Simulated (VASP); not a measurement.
# AcSb3 (Pm-3m) in VASP: notebook

AcSb3 is run at these levels: PBEsol; tasks: single point.

Program: VASP 6.6.1. These are calculated values, not measurements. Logs are shortened: lines on timing, memory, paths and dates and some standing lists are left out, and cuts for length are marked.

**1. The cell of the first run**

It takes space group Pm-3m (No. 221, cubic). Conventional cell: a = 4.856 Å, b = 4.856 Å, c = 4.856 Å, α = 90.00°, β = 90.00°, γ = 90.00°. Ac (site symmetry m-3m) has 12 Sb at 3.43 Å within 4.5 Å. Sb (site symmetry 4/mmm) has 4 Ac at 3.43 Å and 8 Sb at 3.43 Å within 4.5 Å.

**2. Single point, PBEsol (28.63 Å³/atom)**

INCAR

```
PREC = Accurate
ENCUT = 500
EDIFF = 1E-6
ISMEAR = 0
SIGMA = 0.05
LREAL = False
LASPH = True
NELM = 200
ALGO = Normal
ISIF = 2
LWAVE = False
LCHARG = False
GGA = PS
NBANDS = 21
GGA_COMPAT = False
LMAXMIX = 6
```

KPOINTS

```
regular mesh
0
Gamma
  4 4 4
```

POSCAR

```
AcSb3
1.0
    4.8563728935      0.0000000000      0.0000000000
    0.0000000000      4.8563728935      0.0000000000
    0.0000000000      0.0000000000      4.8563728935
Ac Sb
1 3
Direct
    0.0000000000      0.0000000000      0.0000000000
    0.0000000000      0.5000000000      0.5000000000
    0.5000000000      0.5000000000      0.0000000000
    0.5000000000      0.0000000000      0.5000000000
```

Potentials or basis: VASP PAW PBE potentials, release 64 (Ac, Sb).

Run with:

```bash
$ cat potpaw_PBE.64/Ac/POTCAR potpaw_PBE.64/Sb/POTCAR > POTCAR
$ mpirun -np 1 vasp_std > vasp.out
```

OUTCAR:

```text
PREC = Accurate
   ENCUT = 500
   EDIFF = 1E-6
   ISMEAR = 0
   LREAL = False
   LASPH = True
   NELM = 200
   ISIF = 2
   GGA = PS

 ion  position               nearest neighbor table
   1  0.000  0.000  0.000-   2 3.43   3 3.43   4 3.43   2 3.43   4 3.43   2 3.43   3 3.43   2 3.43
                             3 3.43   4 3.43   4 3.43   3 3.43
   2  0.000  0.500  0.500-   1 3.43   3 3.43   4 3.43   1 3.43   3 3.43   1 3.43   4 3.43   1 3.43
                             3 3.43   4 3.43   3 3.43   4 3.43
   3  0.500  0.500  0.000-   1 3.43   2 3.43   4 3.43   2 3.43   4 3.43   1 3.43   4 3.43   4 3.43
                             1 3.43   2 3.43   2 3.43   1 3.43
   4  0.500  0.000  0.500-   1 3.43   2 3.43   3 3.43   1 3.43   3 3.43   2 3.43   3 3.43   3 3.43
                             1 3.43   2 3.43   1 3.43   2 3.43

  LATTYP: Found a simple cubic cell.
 ALAT       =     4.8563728935

  Lattice vectors:

 A1 = (   4.8563728935,   0.0000000000,   0.0000000000)
 A2 = (   0.0000000000,   4.8563728935,   0.0000000000)
 A3 = (   0.0000000000,   0.0000000000,   4.8563728935)

Analysis of symmetry for initial positions (statically):
=====================================================================
 Subroutine PRICEL returns:
 Original cell was already a primitive cell.

 Routine SETGRP: Setting up the symmetry group for a
 simple cubic supercell.

 Subroutine GETGRP returns: Found 48 space group operations
 (whereof 48 operations were pure point group operations)
 out of a pool of 48 trial point group operations.

The static configuration has the point symmetry O_h .

Analysis of symmetry for dynamics (positions and initial velocities):
=====================================================================
 Subroutine PRICEL returns:
 Original cell was already a primitive cell.

 Routine SETGRP: Setting up the symmetry group for a
 simple cubic supercell.

 Subroutine GETGRP returns: Found 48 space group operations
 (whereof 48 operations were pure point group operations)
 out of a pool of 48 trial point group operations.

The dynamic configuration has the point symmetry O_h .

 Subroutine INISYM returns: Found 48 space group operations
 (whereof 48 operations are pure point group operations),
 and found     1 'primitive' translations

----------------------------------------------------------------------------------------

                                     Primitive cell

  volume of cell :     114.5344

  direct lattice vectors                    reciprocal lattice vectors
     4.856372893  0.000000000  0.000000000     0.205914995  0.000000000  0.000000000
     0.000000000  4.856372893  0.000000000     0.000000000  0.205914995  0.000000000
     0.000000000  0.000000000  4.856372893     0.000000000  0.000000000  0.205914995

  length of vectors
     4.856372893  4.856372893  4.856372893     0.205914995  0.205914995  0.205914995

  position of ions in fractional coordinates (direct lattice)
     0.000000000  0.000000000  0.000000000
     0.000000000  0.500000000  0.500000000
     0.500000000  0.500000000  0.000000000
     0.500000000  0.000000000  0.500000000

  ion indices of the primitive-cell ions
   primitive index   ion index
                 1           1
                 2           2
                 3           3
                 4           4

----------------------------------------------------------------------------------------

 KPOINTS: regular mesh

Automatic generation of k-mesh.
 Grid dimensions read from file:
 generate k-points for:    4    4    4

 Generating k-lattice:

  Cartesian coordinates                     Fractional coordinates (reciprocal lattice)
     0.051478749  0.000000000  0.000000000     0.250000000  0.000000000  0.000000000
     0.000000000  0.051478749  0.000000000     0.000000000  0.250000000  0.000000000
     0.000000000  0.000000000  0.051478749     0.000000000  0.000000000  0.250000000

  Length of vectors
     0.051478749  0.051478749  0.051478749

  Shift w.r.t. Gamma in fractional coordinates (k-lattice)
     0.000000000  0.000000000  0.000000000

 Subroutine IBZKPT returns following result:
 ===========================================

 Found     10 irreducible k-points:

 Following reciprocal coordinates:
            Coordinates               Weight
  0.000000  0.000000  0.000000      1.000000
  0.250000  0.000000  0.000000      6.000000
  0.500000  0.000000  0.000000      3.000000
  0.250000  0.250000  0.000000     12.000000
  0.500000  0.250000  0.000000     12.000000
  0.500000  0.500000  0.000000      3.000000
  0.250000  0.250000  0.250000      8.000000
  0.500000  0.250000  0.250000     12.000000
  0.500000  0.500000  0.250000      6.000000
  0.500000  0.500000  0.500000      1.000000
   k-points           NKPTS =     10   k-points in BZ     NKDIM =     10   number of bands    NBANDS=     21
   number of dos      NEDOS =    301   number of ions     NIONS =      4
   total plane-waves  NPLWV =  46656
   dimension x,y,z NGX =    36 NGY =   36 NGZ =   36
   dimension x,y,z NGXF=    72 NGYF=   72 NGZF=   72
   ions per type =               1   3
   NGX,Y,Z   is equivalent  to a cutoff of  12.32, 12.32, 12.32 a.u.
   NGXF,Y,Z  is equivalent  to a cutoff of  24.65, 24.65, 24.65 a.u.
 SYSTEM =  unknown system
   PREC   = accura    normal or accurate (medium, high low for compatibility)
   ISTART =      0    job   : 0-new  1-cont  2-samecut
   ICHARG =      2    charge: 1-file 2-atom 10-const
   ISPIN  =      1    spin polarized calculation?
   LNONCOLLINEAR =      F non collinear calculations
   LSORBIT =      F    spin-orbit coupling
   LASPH  =      T    aspherical Exc in radial PAW
   ENCUT  =  500.0 eV  36.75 Ry    6.06 a.u.   8.85  8.85  8.85*2*pi/ulx,y,z
   NELM   =    200;   NELMIN=  2; NELMDL= -5     # of ELM steps
   EDIFF  = 0.1E-05   stopping-criterion for ELM
   LREAL  =      F    real-space projection
   EDIFFG = 0.1E-04   stopping-criterion for IOM
   NSW    =      0    number of steps for IOM
   IBRION =     -1    ionic relax: 0-MD 1-quasi-New 2-CG
   NFREE  =      0    steps in history (QN), initial steepest desc. (CG)
   ISIF   =      2    stress and relaxation
   ISYM   =      2    0-nonsym 1-usesym 2-fastsym
   POTIM  = 0.5000    time-step for ionic-motion
   TEBEG  =    0.0;   TEEND  =   0.0 temperature during run
   PSTRESS=    0.0 pullay stress
   NELECT =      26.0000    total number of electrons
   NUPDOWN=      -1.0000    fix difference up-down
   EMIN   =  10.00;   EMAX   =-10.00  energy-range for DOS
[... 5 lines left out ...]
     AMIX     =   0.40;   BMIX     =  1.00
     AMIX_MAG =   1.60;   BMIX_MAG =  1.00
  volume/ion in A,a.u.               =      28.63       193.23
  Fermi-wavevector in a.u.,A,eV,Ry     =   0.998667  1.887206 13.569570  0.997335
  Thomas-Fermi vector in A             =   2.130905
   LORBIT       =      0    0 simple, 1 ext, 2 COOP (PROOUT), +10 PAW based schemes
   GGA     = PS    functional components
   LHFCALC =     F    Hartree Fock is set to
   AEXX    =    0.0000 exact exchange contribution
   IVDW    =     0    specifies the selected vdW correction
   LEPSILON=     F    determine dielectric tensor
   LRPA    =     F    only Hartree local field effects (RPA)
 non-spin polarized calculation
 Gauss-broadening in eV      SIGMA  =   0.05
  energy-cutoff  :      500.00
  volume of cell :      114.53
 maximum number of plane-waves:      2945
 NGX is ok and might be reduce to    36
   NGX = 17   NGY = 17   NGZ = 17

 number of electron      26.0000000 magnetization

 Free energy of the ion-electron system (eV)
  ---------------------------------------------------
  ext. energy  EPLUGINS =         0.00000000
  ---------------------------------------------------
  free energy    TOTEN  =       -20.74758694 eV

  energy without entropy =      -20.74273849  energy(sigma->0) =      -20.74516271

 E-fermi :   8.4064     XC(G=0): -10.4290

 val. band max:        8.3911454022   @ k =   0.2500   0.2500   0.0000
 cond. band min:       8.7801438955   @ k =   0.5000   0.2500   0.2500
 fundamental gap:      0.3889984934
 Fermi energy:         8.4064409684

 k-point     1 :       0.0000    0.0000    0.0000
  band No.  band energies     occupation
      1     -26.9138      2.00000
      2      -6.8018      2.00000
      3      -6.8018      2.00000
      4      -6.8018      2.00000
      5      -3.4205      2.00000
      6       0.5778      2.00000
[... 13 lines left out ...]
     20      11.4444      0.00000
     21      11.4444      0.00000

 k-point     2 :       0.2500    0.0000    0.0000
  band No.  band energies     occupation
      1     -26.9123      2.00000
      2      -6.9903      2.00000
      3      -6.7812      2.00000
      4      -6.7812      2.00000
      5      -2.8714      2.00000
      6      -0.1479      2.00000
[... 13 lines left out ...]
     20      11.5962      0.00000
     21      11.6073      0.00000

 k-point     3 :       0.5000    0.0000    0.0000
  band No.  band energies     occupation
      1     -26.9109      2.00000
      2      -7.1540      2.00000
      3      -6.7604      2.00000
      4      -6.7604      2.00000
      5      -1.7183      2.00000
      6      -1.4736      2.00000
[... 13 lines left out ...]
     20      12.3007      0.00000
     21      13.3232      0.00000
[... 121 lines left out ...]
 k-point     9 :       0.5000    0.5000    0.2500
  band No.  band energies     occupation
      1     -26.9062      2.00000
      2      -6.9942      2.00000
      3      -6.9942      2.00000
      4      -6.8386      2.00000
      5      -1.1673      2.00000
      6      -0.7105      2.00000
[... 13 lines left out ...]
     20      12.6184      0.00000
     21      12.6234      0.00000

 k-point    10 :       0.5000    0.5000    0.5000
  band No.  band energies     occupation
      1     -26.9046      2.00000
      2      -6.9477      2.00000
      3      -6.9477      2.00000
      4      -6.9477      2.00000
      5      -0.8951      2.00000
      6      -0.8951      2.00000
[... 13 lines left out ...]
     20      12.1966      0.00000
     21      12.1966      0.00000

------------------------ aborting loop because EDIFF is reached ----------------------------------------

  FORCE on cell =-STRESS in cart. coord.  units (eV):
  Direction    XX          YY          ZZ          XY          YZ          ZX
  --------------------------------------------------------------------------------------
  -------------------------------------------------------------------------------------
  Total       -0.3286508     -0.3286508     -0.3286508     -0.0000000     -0.0000000     -0.0000000
  in kB       -4.5973679     -4.5973679     -4.5973679     -0.0000000     -0.0000000     -0.0000000
  external PRESSURE =      -4.5973679 kB  Pullay stress =       0.0000000 kB

 VOLUME and BASIS-vectors are now :
 -----------------------------------------------------------------------------
  energy-cutoff  :      500.00
  volume of cell :      114.53
      direct lattice vectors                 reciprocal lattice vectors
     4.856372893  0.000000000  0.000000000     0.205914995  0.000000000  0.000000000
     0.000000000  4.856372893  0.000000000     0.000000000  0.205914995  0.000000000
     0.000000000  0.000000000  4.856372893     0.000000000  0.000000000  0.205914995

 POSITION                                       TOTAL-FORCE (eV/Angst)
 -----------------------------------------------------------------------------------
      0.00000      0.00000      0.00000         0.000000      0.000000      0.000000
      0.00000      2.42819      2.42819         0.000000      0.000000      0.000000
      2.42819      2.42819      0.00000         0.000000      0.000000      0.000000
      2.42819      0.00000      2.42819         0.000000      0.000000      0.000000
 -----------------------------------------------------------------------------------
    total drift:                               -0.000000      0.000000      0.000000

  FREE ENERGIE OF THE ION-ELECTRON SYSTEM (eV)
  ---------------------------------------------------
  free  energy   TOTEN  =       -20.7475869404 eV

  energy  without entropy=      -20.7427384860  energy(sigma->0) =      -20.74516271
```

Run time: 32 s. Hardware: 1 thread of Intel Xeon 8259CL, shared host; peak memory 0.22 GiB.

What came out:

| Quantity | Value |
| --- | --- |
| Free energy | -20.7476 eV |
| Pressure | -0.5 GPa |
| Band gap on the k mesh | zero (bands 13 and 14 overlap by 3.18 eV) |

Levels at points of the mesh, in eV from the Fermi level:
```csv
k point,band 11,band 12,band 13,band 14,band 15,band 16
"(0.00, 0.00, 0.00)",-0.44,-0.44,-0.44,1.22,1.22,1.34
"(0.50, 0.00, 0.00)",-1.63,-1.33,-1.33,-0.65,1.32,1.32
"(0.50, 0.50, 0.00)",-2.47,-1.49,-0.89,-0.89,1.53,2.22
"(0.50, 0.50, 0.50)",-3.43,1.27,2.29,2.29,2.29,3.38
```

Caveat: the PAW data sets were made with another functional, which shifts forces and pressure a little; spin-orbit coupling is left out, which moves the levels of the heavy elements.

**3. Single point, PBEsol (28.40 Å³/atom)**

This run uses another cell than the first one, of 28.40 Å³/atom.

INCAR

```
  PREC = Accurate
  ENCUT = 500
  EDIFF = 1E-6
  ISMEAR = 0
  SIGMA = 0.05
  LREAL = F
  LASPH = T
  NELM = 200
  ALGO = Normal
  ISIF = 2
  LWAVE = F
  LCHARG = F
  GGA = PS
  NBANDS = 21
  GGA_COMPAT = F
  LMAXMIX = 6
```

KPOINTS

```
Automatic mesh
0
Gamma
  4 4 4
```

POSCAR

```
AcSb3
1.0
    4.8431119009      0.0000000000      0.0000000000
    0.0000000000      4.8431119009      0.0000000000
    0.0000000000      0.0000000000      4.8431119009
Ac Sb
1 3
Direct
    0.0000000000      0.0000000000      0.0000000000
    0.0000000000      0.5000000000      0.5000000000
    0.5000000000      0.5000000000      0.0000000000
    0.5000000000      0.0000000000      0.5000000000
```

Potentials or basis: VASP PAW PBE potentials, release 64 (Ac, Sb).

Run with:

```bash
$ cat potpaw_PBE.64/Ac/POTCAR potpaw_PBE.64/Sb/POTCAR > POTCAR
$ mpirun -np 1 vasp_std > vasp.out
```

Run time: 32 s. Hardware: 1 thread of Intel Xeon 8259CL, shared host; peak memory 0.22 GiB.

Results (log left out):

* Free energy: -20.7487 eV
* Pressure: 0.1 GPa
* Band gap on the k mesh: zero (bands 13 and 14 overlap by 3.19 eV)

Levels at points of the mesh, in eV from the Fermi level:
| k point | band 9 | band 10 | band 11 | band 12 | band 13 | band 14 | band 15 | band 16 | band 17 | band 18 |
| --- | --- | --- | --- | --- | --- | --- | --- | --- | --- | --- |
| (0.00, 0.00, 0.00) | -3.59 | -3.59 | -0.46 | -0.46 | -0.46 | 1.22 | 1.22 | 1.33 | 1.45 | 1.45 |
| (0.50, 0.00, 0.00) | -3.74 | -2.92 | -1.63 | -1.35 | -1.35 | -0.66 | 1.32 | 1.32 | 1.80 | 2.78 |
| (0.50, 0.50, 0.00) | -2.59 | -2.59 | -2.49 | -1.52 | -0.89 | -0.89 | 1.53 | 2.22 | 3.12 | 3.52 |
| (0.50, 0.50, 0.50) | -3.44 | -3.44 | -3.44 | 1.28 | 2.30 | 2.30 | 2.30 | 3.41 | 3.41 | 3.43 |

Caveat: the PAW data sets were made with another functional, which shifts forces and pressure a little; spin-orbit coupling is left out, which moves the levels of the heavy elements.

(Continued in part 2 of 2.)

The gap in the log of VASP goes by the Fermi energy; the results here count the filled bands.